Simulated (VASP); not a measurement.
# Si2W (C2/m) in VASP: electric field gradients with LDA

Aim: the electric field gradients of Si2W with LDA.

Everything below comes from runs of VASP 6.6.1. Logs are shortened: lines on timing, memory, paths and dates and some standing lists are left out, and cuts for length are marked.

### Step 1. The cell of the first run

Symmetry: C2/m, No. 12, monoclinic system. Conventional cell: a = 4.475 Å, b = 4.611 Å, c = 4.448 Å, α = 90.00°, β = 117.72°, γ = 90.00°. Si (site symmetry m) has 9 Si at 2.54 to 3.21 Å and 5 W at 2.55 to 2.65 Å within 3.4 Å. Within 3.4 Å of W (site symmetry 2/m) lie 10 Si at 2.55 to 2.65 Å and 4 W at 3.21 Å.

### Step 2. Electric field gradients, LDA (equal xy, yz and zx shear strains of -3 %)

Contents of INCAR:

```
PREC = Accurate ; ENCUT = 400
EDIFF = 1E-8 ; ISMEAR = -1
SIGMA = 0.05 ; LREAL = F
LASPH = T ; NELM = 120
ALGO = Normal ; ISIF = 2
LWAVE = F ; LCHARG = F
LEFG = T ; NBANDS = 18
GGA_COMPAT = F
```

Contents of KPOINTS:

```
regular mesh
0
Gamma
  11 11 14
```

Contents of POSCAR:

```
Si2W
1.0
   -1.6891900000      1.5709900000      3.9400000000
    1.5709900000     -1.6891900000      3.9400000000
    1.6410100000      1.6410100000     -3.9881800000
Si W
2 1
Direct
    0.3330000000      0.3330000000      0.0000000000
    0.6670000000      0.6670000000      0.0000000000
    0.0000000000      0.0000000000      0.0000000000
```

Potentials or basis: VASP PAW LDA potentials, release 64 (Si, W_sv).

Launch:

```
$ cat potpaw_LDA.64/Si/POTCAR potpaw_LDA.64/W_sv/POTCAR > POTCAR
$ mpirun -np 1 vasp_std > vasp.out
```

OUTCAR:

```text
PREC = Accurate
   ENCUT = 400
   EDIFF = 1E-8
   ISMEAR = -1
   LREAL = F
   LASPH = T
   NELM = 120
   ISIF = 2

 ion  position               nearest neighbor table
   1  0.333  0.333  0.000-   2 2.54   3 2.55   3 2.62   2 2.63   2 2.64   3 2.64   2 2.65   2 2.65
                             3 2.65   3 2.65
   2  0.667  0.667  0.000-   1 2.54   3 2.55   3 2.62   1 2.63   1 2.64   3 2.64   1 2.65   1 2.65
                             3 2.65   3 2.65
   3  0.000  0.000  0.000-   2 2.55   1 2.55   2 2.62   1 2.62   2 2.64   1 2.64   2 2.65   1 2.65
                             1 2.65   2 2.65

  Warning from LATTYP: Got some problem with cell dimensions!
  Tried to take original basis but could not verify dimensions!
  LATTYP: Found a base centered monoclinic cell.
 ALAT       =     4.4753546490
 B/A-ratio  =     1.0302179678
 C/A-ratio  =     0.9938741376
 COS(beta)  =    -0.4652229770

  Lattice vectors:

 A1 = (  -3.2120000000,   0.0481800000,   0.0481800000)
 A2 = (   0.0481800000,  -3.2120000000,   0.0481800000)
 A3 = (   1.5228100000,   1.5228100000,   3.8918200000)

Analysis of symmetry for initial positions (statically):
=====================================================================
 Subroutine PRICEL returns:
 Original cell was already a primitive cell.

 Routine SETGRP: Setting up the symmetry group for a
 base centered monoclinic supercell.

 Subroutine GETGRP returns: Found  4 space group operations
 (whereof  4 operations were pure point group operations)
 out of a pool of  4 trial point group operations.

The static configuration has the point symmetry C_2h.

Analysis of symmetry for dynamics (positions and initial velocities):
=====================================================================
 Subroutine PRICEL returns:
 Original cell was already a primitive cell.

 Routine SETGRP: Setting up the symmetry group for a
 base centered monoclinic supercell.

 Subroutine GETGRP returns: Found  4 space group operations
 (whereof  4 operations were pure point group operations)
 out of a pool of  4 trial point group operations.

The dynamic configuration has the point symmetry C_2h.

 Subroutine INISYM returns: Found  4 space group operations
 (whereof  4 operations are pure point group operations),
 and found     1 'primitive' translations

----------------------------------------------------------------------------------------

                                     Primitive cell

  volume of cell :      40.6210

  direct lattice vectors                    reciprocal lattice vectors
    -1.689190000  1.570990000  3.940000000     0.006676696  0.313408226  0.131704827
     1.570990000 -1.689190000  3.940000000     0.313408226  0.006676696  0.131704827
     1.641010000  1.641010000 -3.988180000     0.316218072  0.316218072  0.009486542

  length of vectors
     4.565629468  4.565629468  4.614261301     0.340022728  0.340022728  0.447300495

  position of ions in fractional coordinates (direct lattice)
     0.333000000  0.333000000  0.000000000
     0.667000000  0.667000000  0.000000000
     0.000000000  0.000000000  0.000000000

  ion indices of the primitive-cell ions
   primitive index   ion index
                 1           1
                 2           2
                 3           3

----------------------------------------------------------------------------------------

 KPOINTS: regular mesh

Automatic generation of k-mesh.
 Grid dimensions read from file:
[... 26 lines left out ...]
  0.363636 -0.000000 -0.000000      4.000000
  0.454545 -0.000000 -0.000000      4.000000
[... 16 lines left out ...]
 -0.272727  0.181818 -0.000000      4.000000
 -0.181818  0.181818  0.000000      2.000000
 [... further k-points ...]
   k-points           NKPTS =    468   k-points in BZ     NKDIM =    468   number of bands    NBANDS=     18
   number of dos      NEDOS =    301   number of ions     NIONS =      3
   total plane-waves  NPLWV =  27000
   dimension x,y,z NGX =    30 NGY =   30 NGZ =   30
   dimension x,y,z NGXF=    60 NGYF=   60 NGZF=   60
   ions per type =               2   1
   NGX,Y,Z   is equivalent  to a cutoff of  10.92, 10.92, 10.81 a.u.
   NGXF,Y,Z  is equivalent  to a cutoff of  21.85, 21.85, 21.62 a.u.
 SYSTEM =  unknown system
   PREC   = accura    normal or accurate (medium, high low for compatibility)
   ISTART =      0    job   : 0-new  1-cont  2-samecut
   ICHARG =      2    charge: 1-file 2-atom 10-const
   ISPIN  =      1    spin polarized calculation?
   LNONCOLLINEAR =      F non collinear calculations
   LSORBIT =      F    spin-orbit coupling
   LASPH  =      T    aspherical Exc in radial PAW
   ENCUT  =  400.0 eV  29.40 Ry    5.42 a.u.   7.45  7.45  7.52*2*pi/ulx,y,z
   NELM   =    120;   NELMIN=  2; NELMDL= -5     # of ELM steps
   EDIFF  = 0.1E-07   stopping-criterion for ELM
   LREAL  =      F    real-space projection
   EDIFFG = 0.1E-06   stopping-criterion for IOM
   NSW    =      0    number of steps for IOM
   IBRION =     -1    ionic relax: 0-MD 1-quasi-New 2-CG
   NFREE  =      0    steps in history (QN), initial steepest desc. (CG)
   ISIF   =      2    stress and relaxation
   ISYM   =      2    0-nonsym 1-usesym 2-fastsym
   POTIM  = 0.5000    time-step for ionic-motion
   TEBEG  =    0.0;   TEEND  =   0.0 temperature during run
   PSTRESS=    0.0 pullay stress
   NELECT =      22.0000    total number of electrons
   NUPDOWN=      -1.0000    fix difference up-down
   EMIN   =  10.00;   EMAX   =-10.00  energy-range for DOS
   EFERMI =   0.00;   METHOD = LEGACY
   ISMEAR =    -1;   SIGMA  =   0.05  broadening in eV -4-tet -1-fermi 0-gaus
   EFERMI_NEDOS =   21; number of points for ismear=-14 and -15
   IALGO  =     38    algorithm
   IMIX   =      4    mixing-type and parameters
     AMIX     =   0.40;   BMIX     =  1.00
     AMIX_MAG =   1.60;   BMIX_MAG =  1.00
  volume/ion in A,a.u.               =      13.54        91.37
  Fermi-wavevector in a.u.,A,eV,Ry     =   1.334439  2.521724 24.228263  1.780727
  Thomas-Fermi vector in A             =   2.463220
   LORBIT       =      0    0 simple, 1 ext, 2 COOP (PROOUT), +10 PAW based schemes
   GGA     = CA    functional components
   LHFCALC =     F    Hartree Fock is set to
   AEXX    =    0.0000 exact exchange contribution
   IVDW    =     0    specifies the selected vdW correction
   LEPSILON=     F    determine dielectric tensor
   LRPA    =     F    only Hartree local field effects (RPA)
 non-spin polarized calculation
  energy-cutoff  :      400.00
  volume of cell :       40.62
 maximum number of plane-waves:       755
 NGX is ok and might be reduce to    30

 number of electron      22.0000000 magnetization

 Free energy of the ion-electron system (eV)
  ---------------------------------------------------
  ext. energy  EPLUGINS =         0.00000000
  ---------------------------------------------------
  free energy    TOTEN  =       -27.25721347 eV

  energy without entropy =      -27.25399570  energy(sigma->0) =      -27.25560459

 E-fermi :  11.8205     XC(G=0): -12.6256

 val. band max:       11.8181347835   @ k =  -0.3636  -0.4545   0.4286
 cond. band min:      11.8426312935   @ k =   0.3636   0.0909   0.3571
 fundamental gap:      0.0244965100
 Fermi energy:        11.8205113399

 k-point     1 :       0.0000    0.0000    0.0000
  band No.  band energies     occupation
      1     -61.5969      2.00000
      2     -26.1305      2.00000
      3     -26.0808      2.00000
      4     -26.0784      2.00000
      5      -2.1520      2.00000
      6       5.0690      2.00000
[... 481 lines left out ...]
      5      -1.1590      2.00000
      6       5.8493      2.00000
[... 10 lines left out ...]
     17      18.6399      0.00000
     18      18.8338      0.00000

 [... further k-points ...]

------------------------ aborting loop because EDIFF is reached ----------------------------------------

  FORCE on cell =-STRESS in cart. coord.  units (eV):
  Direction    XX          YY          ZZ          XY          YZ          ZX
  --------------------------------------------------------------------------------------
  -------------------------------------------------------------------------------------
  Total       -1.2029947     -1.2029947     -1.9961541      1.6062501      1.6113421      1.6113420
  in kB      -47.4485769    -47.4485769    -78.7324073     63.3537939     63.5546350     63.5546314
  external PRESSURE =     -57.8765203 kB  Pullay stress =       0.0000000 kB

 VOLUME and BASIS-vectors are now :
 -----------------------------------------------------------------------------
  energy-cutoff  :      400.00
  volume of cell :       40.62
      direct lattice vectors                 reciprocal lattice vectors
    -1.689190000  1.570990000  3.940000000     0.006676696  0.313408226  0.131704827
     1.570990000 -1.689190000  3.940000000     0.313408226  0.006676696  0.131704827
     1.641010000  1.641010000 -3.988180000     0.316218072  0.316218072  0.009486542

 POSITION                                       TOTAL-FORCE (eV/Angst)
 -----------------------------------------------------------------------------------
     -0.03936     -0.03936      2.62404        -0.051093     -0.051093      0.281041
     -0.07884     -0.07884      5.25596         0.051093      0.051093     -0.281041
      0.00000      0.00000      0.00000         0.000000     -0.000000      0.000000
 -----------------------------------------------------------------------------------
    total drift:                                0.000000      0.000000     -0.000000

  FREE ENERGIE OF THE ION-ELECTRON SYSTEM (eV)
  ---------------------------------------------------
  free  energy   TOTEN  =       -27.2572134732 eV

  energy  without entropy=      -27.2539956999  energy(sigma->0) =      -27.25560459

 Electric field gradients (V/A^2)
---------------------------------------------------------------------
 ion       V_xx      V_yy      V_zz      V_xy      V_xz      V_yz
---------------------------------------------------------------------
   1       4.721     4.721    -9.442    -7.309    -5.792    -5.792
   2       4.721     4.721    -9.442    -7.309    -5.792    -5.792
   3      64.013    64.013  -128.026   -48.740   -43.318   -43.318
---------------------------------------------------------------------

 Electric field gradients after diagonalization (V/A^2)
 (convention: |V_zz| > |V_xx| > |V_yy|)
----------------------------------------------------------------------
 ion       V_xx      V_yy      V_zz     asymmetry (V_yy - V_xx)/ V_zz
----------------------------------------------------------------------
   1      12.030     2.865   -14.895       0.615
   2      12.030     2.865   -14.895       0.615
   3     112.753    37.892  -150.645       0.497
----------------------------------------------------------------------

           NMR quadrupolar parameters

 Cq : quadrupolar parameter    Cq=e*Q*V_zz/h
 eta: asymmetry parameters     (V_yy - V_xx)/ V_zz
 Q  : nuclear electric quadrupole moment in mb (millibarn)
----------------------------------------------------------------------
 ion       Cq(MHz)       eta       Q (mb)
----------------------------------------------------------------------
   1      -0.036       0.615       1.000
   2      -0.036       0.615       1.000
   3      -0.364       0.497       1.000
----------------------------------------------------------------------
```

Run time: 3.2 min. Hardware: 1 thread of Oxide Virtual Turin-like, shared host; peak memory 0.29 GiB.

Results:

```yaml
Free_energy: -27.2572 eV
Pressure: -5.8 GPa
Largest_force: 0.290 eV/Å
Band_gap_on_the_k_mesh: zero (bands 11 and 12 overlap by 1.16 eV)
Largest_electric_field_gradient_by_atom: Si -14.9; W -150.6 V/Å²
```

Forces on the atoms (eV/Å):
```
Si  -0.051 -0.051  0.281
Si   0.051  0.051 -0.281
W    0.000  0.000  0.000
```

Stress tensor (GPa, compression positive):
```
-4.74  6.34  6.36
 6.34 -4.74  6.36
 6.36  6.36 -7.87
```

Levels at points of the mesh, in eV from the Fermi level:
```csv
k point,band 9,band 10,band 11,band 12,band 13,band 14
"(0.00, 0.00, 0.00)",-3.05,-2.53,0.64,2.53,2.84,3.34
"(0.00, 0.00, 0.50)",-4.90,-3.23,-1.75,2.68,2.90,3.04
```

Electric field gradients, principal values (V/Å²):
```tsv
atom	least	middle	greatest (by size)
1 Si	2.865	12.030	-14.895
2 Si	2.865	12.030	-14.895
3 W	37.892	112.753	-150.645
```

Caveat: the cell differs from its parent crystal (equal xy, yz and zx shear strains of -3 %); the cell stands under tension; without QUAD_EFG the Cq values of the log hold for a quadrupole moment of 1 mb, not for the nuclei; spin-orbit coupling is left out, which moves the levels of the heavy elements.

The gap in the log of VASP goes by the Fermi energy; the results here count the filled bands.